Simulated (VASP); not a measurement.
# CdI2 (P3m1) in VASP: notebook

CdI2 is run at these levels: PBE; tasks: single point.

Program: VASP 6.6.1. These are calculated values, not measurements. Logs are shortened: lines on timing, memory, paths and dates and some standing lists are left out, and cuts for length are marked.

## Step 1: The cell of the first run

It takes space group P3m1 (No. 156, trigonal). Conventional cell: a = 4.244 Å, b = 4.244 Å, c = 6.859 Å, α = 90.00°, β = 90.00°, γ = 120.00°. Within 3.9 Å of Cd (site symmetry 3m) lie 6 I at 2.93 to 2.99 Å. I (site symmetry 3m) has 3 Cd at 2.93 Å within 3.9 Å. Within 3.9 Å of I (site symmetry 3m) lie 3 Cd at 2.99 Å.

## Step 2: Single point, PBE

File INCAR:

```
  ALGO = Normal
  EDIFF = 1E-6
  ENCUT = 500
  GGA = PE
  GGA_COMPAT = False
  ISIF = 2
  ISMEAR = -1
  LASPH = True
  LCHARG = True
  LELF = True
  LREAL = False
  LVHAR = True
  LWAVE = False
  NBANDS = 20
  NELM = 120
  PREC = Accurate
  SIGMA = 0.02
```

File KPOINTS:

```
k-points
0
Gamma
  6 6 4
```

File POSCAR:

```
CdI2
1.0
    4.2440000000      0.0000000000      0.0000000000
   -2.1220000000      3.6754118100      0.0000000000
    0.0000000000      0.0000000000      6.8590000000
Cd I
1 2
Direct
    0.0000000000      0.0000000000      0.0000000000
    0.3333333333      0.6666666667      0.2346206153
    0.6666666667      0.3333333333      0.7508000000
```

Potentials or basis: VASP PAW PBE potentials, release 64 (Cd, I).

On the command line:

```bash
$ cat potpaw_PBE.64/Cd/POTCAR potpaw_PBE.64/I/POTCAR > POTCAR
$ mpirun -np 1 vasp_std > vasp.out
```

OUTCAR:

```text
EDIFF = 1E-6
   ENCUT = 500
   GGA = PE
   ISIF = 2
   ISMEAR = -1
   LASPH = True
   LREAL = False
   NELM = 120
   PREC = Accurate

 ion  position               nearest neighbor table
   1  0.000  0.000  0.000-   2 2.93   2 2.93   2 2.93   3 2.99   3 2.99   3 2.99
   2  0.333  0.667  0.235-   1 2.93   1 2.93   1 2.93
   3  0.667  0.333  0.751-   1 2.99   1 2.99   1 2.99

  LATTYP: Found a hexagonal cell.
 ALAT       =     4.2440000000
 C/A-ratio  =     1.6161639962

  Lattice vectors:

 A1 = (   4.2440000000,   0.0000000000,   0.0000000000)
 A2 = (  -2.1220000000,   3.6754118100,   0.0000000000)
 A3 = (   0.0000000000,   0.0000000000,   6.8590000000)

Analysis of symmetry for initial positions (statically):
=====================================================================
 Subroutine PRICEL returns:
 Original cell was already a primitive cell.

 Routine SETGRP: Setting up the symmetry group for a
 hexagonal supercell.

 Subroutine GETGRP returns: Found  6 space group operations
 (whereof  6 operations were pure point group operations)
 out of a pool of 24 trial point group operations.

The static configuration has the point symmetry C_3v.

Analysis of symmetry for dynamics (positions and initial velocities):
=====================================================================
 Subroutine PRICEL returns:
 Original cell was already a primitive cell.

 Routine SETGRP: Setting up the symmetry group for a
 hexagonal supercell.

 Subroutine GETGRP returns: Found  6 space group operations
 (whereof  6 operations were pure point group operations)
 out of a pool of 24 trial point group operations.

The dynamic configuration has the point symmetry C_3v.

 Subroutine INISYM returns: Found  6 space group operations
 (whereof  6 operations are pure point group operations),
 and found     1 'primitive' translations

----------------------------------------------------------------------------------------

                                     Primitive cell

  volume of cell :     106.9898

  direct lattice vectors                    reciprocal lattice vectors
     4.244000000  0.000000000  0.000000000     0.235626767  0.136039178  0.000000000
    -2.122000000  3.675411810  0.000000000     0.000000000  0.272078355  0.000000000
     0.000000000  0.000000000  6.859000000     0.000000000  0.000000000  0.145793847

  length of vectors
     4.244000000  4.243999997  6.859000000     0.272078355  0.272078355  0.145793847

  position of ions in fractional coordinates (direct lattice)
     0.000000000  0.000000000  0.000000000
     0.333333333  0.666666667  0.234620615
     0.666666667  0.333333333  0.750800000

  ion indices of the primitive-cell ions
   primitive index   ion index
                 1           1
                 2           2
                 3           3

----------------------------------------------------------------------------------------

 KPOINTS: k-points

Automatic generation of k-mesh.
 Grid dimensions read from file:
 generate k-points for:    6    6    4

 Generating k-lattice:

  Cartesian coordinates                     Fractional coordinates (reciprocal lattice)
     0.039271128  0.022673196  0.000000000     0.166666667  0.000000000  0.000000000
     0.000000000  0.045346393  0.000000000     0.000000000  0.166666667  0.000000000
     0.000000000  0.000000000  0.036448462     0.000000000  0.000000000  0.250000000

  Length of vectors
     0.045346393  0.045346393  0.036448462

  Shift w.r.t. Gamma in fractional coordinates (k-lattice)
     0.000000000  0.000000000  0.000000000

 Subroutine IBZKPT returns following result:
 ===========================================

 Found     24 irreducible k-points:

 Following reciprocal coordinates:
            Coordinates               Weight
  0.000000  0.000000  0.000000      1.000000
  0.166667 -0.000000  0.000000      6.000000
  0.333333  0.000000  0.000000      6.000000
  0.500000 -0.000000  0.000000      3.000000
  0.166667  0.166667  0.000000      6.000000
  0.333333  0.166667  0.000000     12.000000
[... 16 lines left out ...]
  0.333333  0.166667  0.500000     12.000000
  0.333333  0.333333  0.500000      2.000000
   k-points           NKPTS =     24   k-points in BZ     NKDIM =     24   number of bands    NBANDS=     20
   number of dos      NEDOS =    301   number of ions     NIONS =      3
   total plane-waves  NPLWV =  51200
   dimension x,y,z NGX =    32 NGY =   32 NGZ =   50
   dimension x,y,z NGXF=    64 NGYF=   64 NGZF=  100
   ions per type =               1   2
   NGX,Y,Z   is equivalent  to a cutoff of  12.54, 12.54, 12.12 a.u.
   NGXF,Y,Z  is equivalent  to a cutoff of  25.07, 25.07, 24.24 a.u.
 SYSTEM =  unknown system
   PREC   = accura    normal or accurate (medium, high low for compatibility)
   ISTART =      0    job   : 0-new  1-cont  2-samecut
   ICHARG =      2    charge: 1-file 2-atom 10-const
   ISPIN  =      1    spin polarized calculation?
   LNONCOLLINEAR =      F non collinear calculations
   LSORBIT =      F    spin-orbit coupling
   LASPH  =      T    aspherical Exc in radial PAW
   ENCUT  =  500.0 eV  36.75 Ry    6.06 a.u.   7.74  7.74 12.51*2*pi/ulx,y,z
   NELM   =    120;   NELMIN=  2; NELMDL= -5     # of ELM steps
   EDIFF  = 0.1E-05   stopping-criterion for ELM
   LREAL  =      F    real-space projection
   EDIFFG = 0.1E-04   stopping-criterion for IOM
   NSW    =      0    number of steps for IOM
   IBRION =     -1    ionic relax: 0-MD 1-quasi-New 2-CG
   NFREE  =      0    steps in history (QN), initial steepest desc. (CG)
   ISIF   =      2    stress and relaxation
   ISYM   =      2    0-nonsym 1-usesym 2-fastsym
   POTIM  = 0.5000    time-step for ionic-motion
   TEBEG  =    0.0;   TEEND  =   0.0 temperature during run
   PSTRESS=    0.0 pullay stress
   NELECT =      26.0000    total number of electrons
   NUPDOWN=      -1.0000    fix difference up-down
   EMIN   =  10.00;   EMAX   =-10.00  energy-range for DOS
   EFERMI =   0.00;   METHOD = LEGACY
   ISMEAR =    -1;   SIGMA  =   0.02  broadening in eV -4-tet -1-fermi 0-gaus
   EFERMI_NEDOS =   21; number of points for ismear=-14 and -15
   IALGO  =     38    algorithm
   IMIX   =      4    mixing-type and parameters
     AMIX     =   0.40;   BMIX     =  1.00
     AMIX_MAG =   1.60;   BMIX_MAG =  1.00
  volume/ion in A,a.u.               =      35.66       240.67
  Fermi-wavevector in a.u.,A,eV,Ry     =   1.021610  1.930563 14.200229  1.043687
  Thomas-Fermi vector in A             =   2.155244
   LORBIT       =      0    0 simple, 1 ext, 2 COOP (PROOUT), +10 PAW based schemes
   GGA     = PE    functional components
   LHFCALC =     F    Hartree Fock is set to
   AEXX    =    0.0000 exact exchange contribution
   IVDW    =     0    specifies the selected vdW correction
   LEPSILON=     F    determine dielectric tensor
   LRPA    =     F    only Hartree local field effects (RPA)
 non-spin polarized calculation
  energy-cutoff  :      500.00
  volume of cell :      106.99
 maximum number of plane-waves:      2738
 NGX is ok and might be reduce to    32
   NGX = 15   NGY = 15   NGZ = 25

 number of electron      25.9999996 magnetization

 Free energy of the ion-electron system (eV)
  ---------------------------------------------------
  ext. energy  EPLUGINS =         0.00000000
  ---------------------------------------------------
  free energy    TOTEN  =        -5.44921110 eV

  energy without entropy =       -5.44921110  energy(sigma->0) =       -5.44921110

 E-fermi :   2.4916     XC(G=0):  -8.5397

 val. band max:        2.0085923873   @ k =   0.1667  -0.0000   0.2500
 cond. band min:       4.5059235466   @ k =   0.5000  -0.0000   0.5000
 fundamental gap:      2.4973311593
 Fermi energy:         2.4916036101

 k-point     1 :       0.0000    0.0000    0.0000
  band No.  band energies     occupation
      1     -10.1918      2.00000
      2      -9.3986      2.00000
      3      -5.6173      2.00000
      4      -5.6173      2.00000
      5      -5.4796      2.00000
      6      -5.3901      2.00000
[... 12 lines left out ...]
     19      11.1304      0.00000
     20      11.1308      0.00000

 k-point     2 :       0.1667   -0.0000    0.0000
  band No.  band energies     occupation
      1     -10.0578      2.00000
      2      -9.3833      2.00000
      3      -5.5967      2.00000
      4      -5.5437      2.00000
      5      -5.4499      2.00000
      6      -5.3955      2.00000
[... 12 lines left out ...]
     19      10.2768      0.00000
     20      11.0598      0.00000

 k-point     3 :       0.3333    0.0000    0.0000
  band No.  band energies     occupation
      1      -9.7581      2.00000
      2      -9.3552      2.00000
      3      -5.5740      2.00000
      4      -5.4794      2.00000
      5      -5.3913      2.00000
      6      -5.3537      2.00000
[... 12 lines left out ...]
     19      10.5074      0.00000
     20      11.0737      0.00000

 k-point     4 :       0.5000   -0.0000    0.0000
  band No.  band energies     occupation
      1      -9.5865      2.00000
      2      -9.3438      2.00000
      3      -5.5721      2.00000
      4      -5.4914      2.00000
      5      -5.3757      2.00000
      6      -5.3264      2.00000
[... 12 lines left out ...]
     19      11.1557      0.00000
     20      11.6043      0.00000

 k-point     5 :       0.1667    0.1667    0.0000
  band No.  band energies     occupation
      1      -9.8398      2.00000
      2      -9.3600      2.00000
      3      -5.5693      2.00000
      4      -5.4603      2.00000
      5      -5.4179      2.00000
      6      -5.3666      2.00000
[... 12 lines left out ...]
     19       9.3344      0.00000
     20      11.4651      0.00000

 k-point     6 :       0.3333    0.1667    0.0000
  band No.  band energies     occupation
      1      -9.6025      2.00000
      2      -9.3290      2.00000
      3      -5.5313      2.00000
      4      -5.4584      2.00000
      5      -5.3794      2.00000
      6      -5.3435      2.00000
[... 12 lines left out ...]
     19      10.3778      0.00000
     20      11.2147      0.00000

 k-point     7 :       0.3333    0.3333    0.0000
  band No.  band energies     occupation
      1      -9.5395      2.00000
      2      -9.2960      2.00000
      3      -5.4468      2.00000
      4      -5.4238      2.00000
      5      -5.3601      2.00000
      6      -5.3571      2.00000
[... 12 lines left out ...]
     19      10.2271      0.00000
     20      10.3252      0.00000
[... 277 lines left out ...]
 k-point    20 :       0.3333    0.0000    0.5000
  band No.  band energies     occupation
      1      -9.7001      2.00000
      2      -9.4176      2.00000
      3      -5.5750      2.00000
      4      -5.4847      2.00000
      5      -5.3867      2.00000
      6      -5.3537      2.00000
[... 12 lines left out ...]
     19      11.0883      0.00000
     20      11.3074      0.00000

 k-point    21 :       0.5000   -0.0000    0.5000
  band No.  band energies     occupation
      1      -9.5928      2.00000
      2      -9.3301      2.00000
      3      -5.5736      2.00000
      4      -5.4957      2.00000
      5      -5.3702      2.00000
      6      -5.3265      2.00000
[... 12 lines left out ...]
     19      11.6621      0.00000
     20      11.7426      0.00000

 k-point    22 :       0.1667    0.1667    0.5000
  band No.  band energies     occupation
      1      -9.7595      2.00000
      2      -9.4520      2.00000
      3      -5.5656      2.00000
      4      -5.4738      2.00000
      5      -5.4148      2.00000
      6      -5.3783      2.00000
[... 12 lines left out ...]
     19      10.1352      0.00000
     20      10.9412      0.00000

 k-point    23 :       0.3333    0.1667    0.5000
  band No.  band energies     occupation
      1      -9.5890      2.00000
      2      -9.3395      2.00000
      3      -5.5247      2.00000
      4      -5.4612      2.00000
      5      -5.3763      2.00000
      6      -5.3438      2.00000
[... 12 lines left out ...]
     19      10.3363      0.00000
     20      11.3778      0.00000

 k-point    24 :       0.3333    0.3333    0.5000
  band No.  band energies     occupation
      1      -9.5385      2.00000
      2      -9.2950      2.00000
      3      -5.4390      2.00000
      4      -5.4213      2.00000
      5      -5.3585      2.00000
      6      -5.3534      2.00000
[... 12 lines left out ...]
     19      10.8913      0.00000
     20      11.0223      0.00000

------------------------ aborting loop because EDIFF is reached ----------------------------------------

  FORCE on cell =-STRESS in cart. coord.  units (eV):
  Direction    XX          YY          ZZ          XY          YZ          ZX
  --------------------------------------------------------------------------------------
  -------------------------------------------------------------------------------------
  Total        1.8673779      1.8673779      2.0881409     -0.0000000      0.0000000      0.0000000
  in kB       27.9640853     27.9640852     31.2700233     -0.0000000      0.0000000      0.0000000
  external PRESSURE =      29.0660646 kB  Pullay stress =       0.0000000 kB

 VOLUME and BASIS-vectors are now :
 -----------------------------------------------------------------------------
  energy-cutoff  :      500.00
  volume of cell :      106.99
      direct lattice vectors                 reciprocal lattice vectors
     4.244000000  0.000000000  0.000000000     0.235626767  0.136039178  0.000000000
    -2.122000000  3.675411810  0.000000000     0.000000000  0.272078355  0.000000000
     0.000000000  0.000000000  6.859000000     0.000000000  0.000000000  0.145793847

 POSITION                                       TOTAL-FORCE (eV/Angst)
 -----------------------------------------------------------------------------------
      0.00000      0.00000      0.00000         0.000000      0.000000     -0.273097
     -0.00000      2.45027      1.60926        -0.000000     -0.000000      0.575225
      2.12200      1.22514      5.14974         0.000000     -0.000000     -0.302128
 -----------------------------------------------------------------------------------
    total drift:                                0.000000     -0.000000      0.000144

  FREE ENERGIE OF THE ION-ELECTRON SYSTEM (eV)
  ---------------------------------------------------
  free  energy   TOTEN  =        -5.4492110951 eV

  energy  without entropy=       -5.4492110951  energy(sigma->0) =       -5.44921110
```

Wall time 38 s (1 thread of Intel Xeon 8259CL, shared host); peak memory 0.23 GiB.

Results:

| Item | Value |
| --- | --- |
| Free energy | -5.4492 eV |
| Pressure | 2.9 GPa |
| Largest force | 0.575 eV/Å |
| Band gap on the k mesh | 2.50 eV (least direct gap 2.69 eV) |

Forces on the atoms (eV/Å):
```
Cd   0.000  0.000 -0.273
I    0.000  0.000  0.575
I    0.000  0.000 -0.302
```

Levels at points of the mesh, in eV from the valence-band top:
```tsv
k point	band 10	band 11	band 12	band 13	band 14	band 15	band 16	band 17
(0.00, 0.00, 0.00)	-0.39	-0.11	-0.11	-0.10	2.59	4.41	6.26	6.26
(0.50, 0.00, 0.00)	-1.93	-1.61	-0.61	-0.11	2.71	5.05	6.05	6.62
(0.00, 0.00, 0.50)	-0.47	-0.47	-0.01	-0.01	3.61	4.49	6.07	6.07
(0.50, 0.00, 0.50)	-1.45	-1.22	-0.44	-0.38	2.50	5.03	5.93	6.63
```

Caveat: spin-orbit coupling is left out, which moves the levels of the heavy elements; this functional lacks dispersion, which binds layers or chains, so the pressure and a relaxed spacing across them are unreliable.

## Step 3: Single point, PBE

File INCAR:

```
SYSTEM = CdI2
ALGO = Normal
EDIFF = 1E-6
ENCUT = 500
GGA = PE
GGA_COMPAT = .False.
ISIF = 2
ISMEAR = -1
LASPH = .True.
LCHARG = .True.
LELF = .True.
LREAL = .False.
LVHAR = .True.
LWAVE = .False.
NBANDS = 20
NELM = 120
PREC = Accurate
SIGMA = 0.02
```

File KPOINTS:

```
k-points
0
Gamma
  6 6 4
  0 0 0
```

Edit POSCAR of step 2 so:

```diff
@@ -9,3 +9,3 @@
     0.0000000000      0.0000000000      0.0000000000
-    0.3333333333      0.6666666667      0.2346206153
+    0.3333333333      0.6666666667      0.2419103076
     0.6666666667      0.3333333333      0.7508000000
```

Potentials or basis: VASP PAW PBE potentials, release 64 (Cd, I).

On the command line:

```bash
$ cat potpaw_PBE.64/Cd/POTCAR potpaw_PBE.64/I/POTCAR > POTCAR
$ mpirun -np 1 vasp_std > vasp.out
```

Run time: 39 s. Hardware: 1 thread of Intel Xeon 8259CL, shared host; peak memory 0.24 GiB.

Results (log left out):

- Free energy: -5.4724 eV
- Pressure: 2.4 GPa
- Largest force: 0.355 eV/Å
- Band gap on the k mesh: 2.45 eV (least direct gap 2.65 eV)

Forces in eV/Å, atoms in the order of the input:
```
Cd   0.000  0.000 -0.133
I    0.000  0.000  0.355
I    0.000  0.000 -0.221
```

Stress tensor (GPa, compression positive):
```
2.37 0.00 0.00
0.00 2.37 0.00
0.00 0.00 2.55
```

Levels at points of the mesh, in eV from the valence-band top:
| k point | band 10 | band 11 | band 12 | band 13 | band 14 | band 15 | band 16 | band 17 |
| --- | --- | --- | --- | --- | --- | --- | --- | --- |
| (0.00, 0.00, 0.00) | -0.33 | -0.13 | -0.13 | -0.11 | 2.54 | 4.44 | 6.30 | 6.30 |
| (0.50, 0.00, 0.00) | -1.95 | -1.56 | -0.65 | -0.11 | 2.70 | 5.04 | 6.00 | 6.57 |
| (0.00, 0.00, 0.50) | -0.44 | -0.44 | -0.01 | -0.01 | 3.62 | 4.50 | 6.11 | 6.11 |
| (0.50, 0.00, 0.50) | -1.38 | -1.21 | -0.46 | -0.41 | 2.45 | 5.00 | 5.89 | 6.62 |

Caveat: spin-orbit coupling is left out, which moves the levels of the heavy elements; this functional lacks dispersion, which binds layers or chains, so the pressure and a relaxed spacing across them are unreliable. A k mesh can miss the band edges.
